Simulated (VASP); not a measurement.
# Ag (Fm-3m) in VASP: further runs

Ag is run at these levels: PBE; tasks: single point.

All numbers are computed with VASP 6.6.1; they aren't measurements. Logs are shortened: lines on timing, memory, paths and dates and some standing lists are left out, and cuts for length are marked.

## Step 1: The cell of the first run

The structure is cubic, space group Fm-3m (No. 225). Conventional cell: a = 3.475 Å, b = 3.475 Å, c = 3.475 Å, α = 90.00°, β = 90.00°, γ = 90.00°. Within 3.2 Å of Ag (site symmetry m-3m) lie 12 Ag at 2.46 Å.

## Step 2: Single point, PBE (10.49 Å³/atom)

Input file INCAR:

```
PREC = Accurate ; ENCUT = 500
EDIFF = 1E-6 ; ISMEAR = -1
SIGMA = 0.1 ; LREAL = False
LASPH = True ; NELM = 120
ALGO = Normal ; ISIF = 2
LWAVE = False ; LCHARG = False
GGA = PE ; NBANDS = 12
GGA_COMPAT = False
```

Input file KPOINTS:

```
regular mesh
0
Gamma
  19 19 19
```

Input file POSCAR:

```
Ag
1.0
    0.0000000000      1.7376520968      1.7376520968
    1.7376520968      0.0000000000      1.7376520968
    1.7376520968      1.7376520968      0.0000000000
Ag
1
Direct
    0.0000000000      0.0000000000      0.0000000000
```

Potentials or basis: VASP PAW PBE potentials, release 64 (Ag).

On the command line:

```
$ cat potpaw_PBE.64/Ag/POTCAR > POTCAR
$ mpirun -np 1 vasp_std > vasp.out
```

OUTCAR:

```text
PREC = Accurate
   ENCUT = 500
   EDIFF = 1E-6
   ISMEAR = -1
   LREAL = False
   LASPH = True
   NELM = 120
   ISIF = 2
   GGA = PE

 ion  position               nearest neighbor table
   1  0.000  0.000  0.000-

  LATTYP: Found a face centered cubic cell.
 ALAT       =     3.4753041936

  Lattice vectors:

 A1 = (   0.0000000000,   1.7376520968,   1.7376520968)
 A2 = (   1.7376520968,   0.0000000000,   1.7376520968)
 A3 = (   1.7376520968,   1.7376520968,   0.0000000000)

Analysis of symmetry for initial positions (statically):
=====================================================================
 Subroutine PRICEL returns:
 Original cell was already a primitive cell.

 Routine SETGRP: Setting up the symmetry group for a
 face centered cubic supercell.

 Subroutine GETGRP returns: Found 48 space group operations
 (whereof 48 operations were pure point group operations)
 out of a pool of 48 trial point group operations.

The static configuration has the point symmetry O_h .

Analysis of symmetry for dynamics (positions and initial velocities):
=====================================================================
 Subroutine PRICEL returns:
 Original cell was already a primitive cell.

 Routine SETGRP: Setting up the symmetry group for a
 face centered cubic supercell.

 Subroutine GETGRP returns: Found 48 space group operations
 (whereof 48 operations were pure point group operations)
 out of a pool of 48 trial point group operations.

The dynamic configuration has the point symmetry O_h .

 Subroutine INISYM returns: Found 48 space group operations
 (whereof 48 operations are pure point group operations),
 and found     1 'primitive' translations

----------------------------------------------------------------------------------------

                                     Primitive cell

  volume of cell :      10.4935

  direct lattice vectors                    reciprocal lattice vectors
     0.000000000  1.737652097  1.737652097    -0.287744596  0.287744596  0.287744596
     1.737652097  0.000000000  1.737652097     0.287744596 -0.287744596  0.287744596
     1.737652097  1.737652097  0.000000000     0.287744596  0.287744596 -0.287744596

  length of vectors
     2.457411162  2.457411162  2.457411162     0.498388259  0.498388259  0.498388259

  position of ions in fractional coordinates (direct lattice)
     0.000000000  0.000000000  0.000000000

  ion indices of the primitive-cell ions
   primitive index   ion index
                 1           1

----------------------------------------------------------------------------------------

 KPOINTS: regular mesh

Automatic generation of k-mesh.
 Grid dimensions read from file:
 generate k-points for:   19   19   19

 Generating k-lattice:

  Cartesian coordinates                     Fractional coordinates (reciprocal lattice)
    -0.015144452  0.015144452  0.015144452     0.052631579  0.000000000  0.000000000
     0.015144452 -0.015144452  0.015144452     0.000000000  0.052631579  0.000000000
     0.015144452  0.015144452 -0.015144452     0.000000000  0.000000000  0.052631579

  Length of vectors
     0.026230961  0.026230961  0.026230961

  Shift w.r.t. Gamma in fractional coordinates (k-lattice)
     0.000000000  0.000000000  0.000000000

 Subroutine IBZKPT returns following result:
 ===========================================

 Found    220 irreducible k-points:

 Following reciprocal coordinates:
            Coordinates               Weight
  0.000000  0.000000  0.000000      1.000000
  0.052632  0.000000  0.000000      8.000000
  0.105263  0.000000  0.000000      8.000000
  0.157895  0.000000  0.000000      8.000000
  0.210526  0.000000  0.000000      8.000000
  0.263158  0.000000  0.000000      8.000000
[... 16 lines left out ...]
 -0.315789  0.052632  0.000000     24.000000
 -0.263158  0.052632  0.000000     24.000000
 [... further k-points ...]
   k-points           NKPTS =    220   k-points in BZ     NKDIM =    220   number of bands    NBANDS=     12
   number of dos      NEDOS =    301   number of ions     NIONS =      1
   total plane-waves  NPLWV =   5832
   dimension x,y,z NGX =    18 NGY =   18 NGZ =   18
   dimension x,y,z NGXF=    36 NGYF=   36 NGZF=   36
   ions per type =               1
   NGX,Y,Z   is equivalent  to a cutoff of  12.18, 12.18, 12.18 a.u.
   NGXF,Y,Z  is equivalent  to a cutoff of  24.35, 24.35, 24.35 a.u.
 SYSTEM =  unknown system
   PREC   = accura    normal or accurate (medium, high low for compatibility)
   ISTART =      0    job   : 0-new  1-cont  2-samecut
   ICHARG =      2    charge: 1-file 2-atom 10-const
   ISPIN  =      1    spin polarized calculation?
   LNONCOLLINEAR =      F non collinear calculations
   LSORBIT =      F    spin-orbit coupling
   LASPH  =      T    aspherical Exc in radial PAW
   ENCUT  =  500.0 eV  36.75 Ry    6.06 a.u.   4.48  4.48  4.48*2*pi/ulx,y,z
   NELM   =    120;   NELMIN=  2; NELMDL= -5     # of ELM steps
   EDIFF  = 0.1E-05   stopping-criterion for ELM
   LREAL  =      F    real-space projection
   EDIFFG = 0.1E-04   stopping-criterion for IOM
   NSW    =      0    number of steps for IOM
   IBRION =     -1    ionic relax: 0-MD 1-quasi-New 2-CG
   NFREE  =      0    steps in history (QN), initial steepest desc. (CG)
   ISIF   =      2    stress and relaxation
   ISYM   =      2    0-nonsym 1-usesym 2-fastsym
   POTIM  = 0.5000    time-step for ionic-motion
   TEBEG  =    0.0;   TEEND  =   0.0 temperature during run
   PSTRESS=    0.0 pullay stress
   NELECT =      11.0000    total number of electrons
   NUPDOWN=      -1.0000    fix difference up-down
   EMIN   =  10.00;   EMAX   =-10.00  energy-range for DOS
   EFERMI =   0.00;   METHOD = LEGACY
   ISMEAR =    -1;   SIGMA  =   0.10  broadening in eV -4-tet -1-fermi 0-gaus
   EFERMI_NEDOS =   21; number of points for ismear=-14 and -15
   IALGO  =     38    algorithm
   IMIX   =      4    mixing-type and parameters
     AMIX     =   0.40;   BMIX     =  1.00
     AMIX_MAG =   1.60;   BMIX_MAG =  1.00
  volume/ion in A,a.u.               =      10.49        70.81
  Fermi-wavevector in a.u.,A,eV,Ry     =   1.663028  3.142667 37.629118  2.765662
  Thomas-Fermi vector in A             =   2.749816
   LORBIT       =      0    0 simple, 1 ext, 2 COOP (PROOUT), +10 PAW based schemes
   GGA     = PE    functional components
   LHFCALC =     F    Hartree Fock is set to
   AEXX    =    0.0000 exact exchange contribution
   IVDW    =     0    specifies the selected vdW correction
   LEPSILON=     F    determine dielectric tensor
   LRPA    =     F    only Hartree local field effects (RPA)
 non-spin polarized calculation
  energy-cutoff  :      500.00
  volume of cell :       10.49
 maximum number of plane-waves:       283
 NGX is ok and might be reduce to    18

 number of electron      11.0000006 magnetization

 Free energy of the ion-electron system (eV)
  ---------------------------------------------------
  ext. energy  EPLUGINS =         0.00000000
  ---------------------------------------------------
  free energy    TOTEN  =         0.06271060 eV

  energy without entropy =        0.06837688  energy(sigma->0) =        0.06554374

 E-fermi :  17.9154     XC(G=0): -15.3584

 val. band max:       17.8685717096   @ k =  -0.3684   0.1579   0.0526
 cond. band min:      17.9283986112   @ k =   0.4737   0.4211   0.0526
 fundamental gap:      0.0598269017
 Fermi energy:        17.9154350978

 k-point     1 :       0.0000    0.0000    0.0000
  band No.  band energies     occupation
      1       5.3061      2.00000
      2       9.9715      2.00000
      3       9.9715      2.00000
      4       9.9715      2.00000
      5      12.3617      2.00000
      6      12.3617      2.00000
      7      33.2905      0.00000
      8      39.9184      0.00000
      9      39.9184      0.00000
     10      39.9184      0.00000
     11      46.4715      0.00000
     12      52.3957      0.00000

 k-point     2 :       0.0526    0.0000    0.0000
  band No.  band energies     occupation
      1       5.4394      2.00000
      2       9.9168      2.00000
      3      10.0232      2.00000
      4      10.0232      2.00000
      5      12.3335      2.00000
      6      12.3335      2.00000
      7      33.4814      0.00000
      8      39.1444      0.00000
      9      40.1137      0.00000
     10      40.1137      0.00000
     11      47.3135      0.00000
     12      52.2541      0.00000

 k-point     3 :       0.1053    0.0000    0.0000
  band No.  band energies     occupation
      1       5.8195      2.00000
      2       9.7829      2.00000
      3      10.1605      2.00000
      4      10.1605      2.00000
      5      12.2704      2.00000
      6      12.2704      2.00000
      7      33.9983      0.00000
      8      37.5194      0.00000
      9      40.6827      0.00000
     10      40.6827      0.00000
     11      48.4000      0.00000
     12      51.3539      0.00000

 k-point     4 :       0.1579    0.0000    0.0000
  band No.  band energies     occupation
      1       6.3696      2.00000
      2       9.6722      2.00000
      3      10.3228      2.00000
      4      10.3228      2.00000
      5      12.2419      2.00000
      6      12.2419      2.00000
      7      34.6392      0.00000
      8      35.7222      0.00000
      9      41.5763      0.00000
     10      41.5763      0.00000
     11      47.2600      0.00000
     12      49.8983      0.00000

 k-point     5 :       0.2105    0.0000    0.0000
  band No.  band energies     occupation
      1       6.8974      2.00000
      2       9.8040      2.00000
      3      10.4108      2.00000
      4      10.4108      2.00000
      5      12.3539      2.00000
      6      12.3539      2.00000
      7      33.7940      0.00000
      8      35.1854      0.00000
      9      42.7002      0.00000
     10      42.7002      0.00000
     11      45.9640      0.00000
     12      47.8392      0.00000
[... 228 lines left out ...]
      1       6.8506      2.00000
      2       9.8522      2.00000
      3       9.9878      2.00000
      4      13.3100      2.00000
      5      13.8974      2.00000
      6      15.7685      2.00000
      7      25.6855      0.00000
      8      33.0387      0.00000
      9      39.6297      0.00000
     10      40.6744      0.00000
     11      48.0554      0.00000
     12      48.6264      0.00000

 k-point    22 :      -0.3684    0.0526    0.0000
  band No.  band energies     occupation
      1       6.9787      2.00000
      2       9.9757      2.00000
      3      10.0872      2.00000
      4      12.6747      2.00000
      5      13.4782      2.00000
      6      14.8236      2.00000
      7      27.3689      0.00000
      8      33.5239      0.00000
      9      40.1879      0.00000
     10      41.9165      0.00000
     11      46.8674      0.00000
     12      47.9681      0.00000

 k-point    23 :      -0.3158    0.0526    0.0000
  band No.  band energies     occupation
      1       7.1422      2.00000
      2      10.1340      2.00000
      3      10.2354      2.00000
      4      11.6526      2.00000
      5      12.9705      2.00000
      6      13.9957      2.00000
      7      29.3569      0.00000
      8      34.2348      0.00000
      9      41.0872      0.00000
     10      43.6136      0.00000
     11      45.3722      0.00000
     12      46.8718      0.00000

 k-point    24 :      -0.2632    0.0526    0.0000
  band No.  band energies     occupation
      1       7.2534      2.00000
      2      10.2308      2.00000
      3      10.3932      2.00000
      4      10.6371      2.00000
      5      12.4734      2.00000
      6      13.3443      2.00000
      7      31.3579      0.00000
      8      34.9670      0.00000
      9      41.9388      0.00000
     10      44.1203      0.00000
     11      45.3558      0.00000
     12      45.8159      0.00000

 [... further k-points ...]

------------------------ aborting loop because EDIFF is reached ----------------------------------------

  FORCE on cell =-STRESS in cart. coord.  units (eV):
  Direction    XX          YY          ZZ          XY          YZ          ZX
  --------------------------------------------------------------------------------------
  -------------------------------------------------------------------------------------
  Total       14.0424956     14.0424956     14.0424956      0.0000000      0.0000000     -0.0000000
  in kB     2144.0573392   2144.0573392   2144.0573392      0.0000000      0.0000000     -0.0000000
  external PRESSURE =    2144.0573392 kB  Pullay stress =       0.0000000 kB

 VOLUME and BASIS-vectors are now :
 -----------------------------------------------------------------------------
  energy-cutoff  :      500.00
  volume of cell :       10.49
      direct lattice vectors                 reciprocal lattice vectors
     0.000000000  1.737652097  1.737652097    -0.287744596  0.287744596  0.287744596
     1.737652097  0.000000000  1.737652097     0.287744596 -0.287744596  0.287744596
     1.737652097  1.737652097  0.000000000     0.287744596  0.287744596 -0.287744596

 POSITION                                       TOTAL-FORCE (eV/Angst)
 -----------------------------------------------------------------------------------
      0.00000      0.00000      0.00000         0.000000      0.000000      0.000000
 -----------------------------------------------------------------------------------
    total drift:                                0.000000     -0.000000      0.000000

  FREE ENERGIE OF THE ION-ELECTRON SYSTEM (eV)
  ---------------------------------------------------
  free  energy   TOTEN  =         0.0627105990 eV

  energy  without entropy=        0.0683768754  energy(sigma->0) =        0.06554374
```

Wall time 24 s (1 thread of AMD EPYC 7R43 (Zen 3), shared host); peak memory 0.1 GiB.

What came out:

```
Free energy            : 0.0627 eV
Pressure               : 214.4 GPa
Band gap on the k mesh : zero (an odd number of electrons rules out a gap without spin polarisation)
```

Caveat: the cell stands under pressure.

## Step 3: Single point, PBE

This run uses another cell than the first one, of 17.85 Å³/atom.

Input file INCAR:

```
SYSTEM = Ag
  PREC = Accurate
  ENCUT = 500
  EDIFF = 1E-6
  ISMEAR = -1
  SIGMA = 0.1
  LREAL = .False.
  LASPH = .True.
  NELM = 120
  ALGO = Normal
  ISIF = 2
  LWAVE = .False.
  LCHARG = .True.
  GGA = PE
  LELF = .True.
  LVHAR = .True.
  NBANDS = 12
  GGA_COMPAT = .False.
```

Input file KPOINTS:

```
regular mesh
0
Gamma
  16 16 16
  0 0 0
```

Input file POSCAR:

```
Ag
1.0
    0.0000000000      2.0741351592      2.0741351592
    2.0741351592      0.0000000000      2.0741351592
    2.0741351592      2.0741351592      0.0000000000
Ag
1
Direct
    0.0000000000      0.0000000000      0.0000000000
```

Potentials or basis: VASP PAW PBE potentials, release 64 (Ag).

On the command line:

```
$ cat potpaw_PBE.64/Ag/POTCAR > POTCAR
$ mpirun -np 1 vasp_std > vasp.out
```

Run time: 31 s. Hardware: 1 thread of AMD EPYC 7R43 (Zen 3), shared host; peak memory 0.12 GiB.

The run converged. Its results:

* Free energy: -2.7235 eV
* Pressure: -0.1 GPa
* Band gap on the k mesh: zero (an odd number of electrons rules out a gap without spin polarisation)

Levels at points of the mesh, in eV from the Fermi level:
| k point | band 2 | band 3 | band 4 | band 5 | band 6 | band 7 | band 8 | band 9 | band 10 | band 11 |
| --- | --- | --- | --- | --- | --- | --- | --- | --- | --- | --- |
| (0.00, 0.00, 0.00) | -4.62 | -4.62 | -4.62 | -3.67 | -3.67 | 15.94 | 19.25 | 19.25 | 19.25 | 23.95 |
| (0.50, 0.00, 0.00) | -4.64 | -4.64 | -2.93 | -2.93 | -0.25 | 3.38 | 15.17 | 17.43 | 17.43 | 22.24 |
| (0.50, 0.50, 0.00) | -6.00 | -2.96 | -2.74 | -2.74 | 1.67 | 6.42 | 10.46 | 10.46 | 16.67 | 16.69 |

The gap in the log of VASP goes by the Fermi energy; the results here count the filled bands.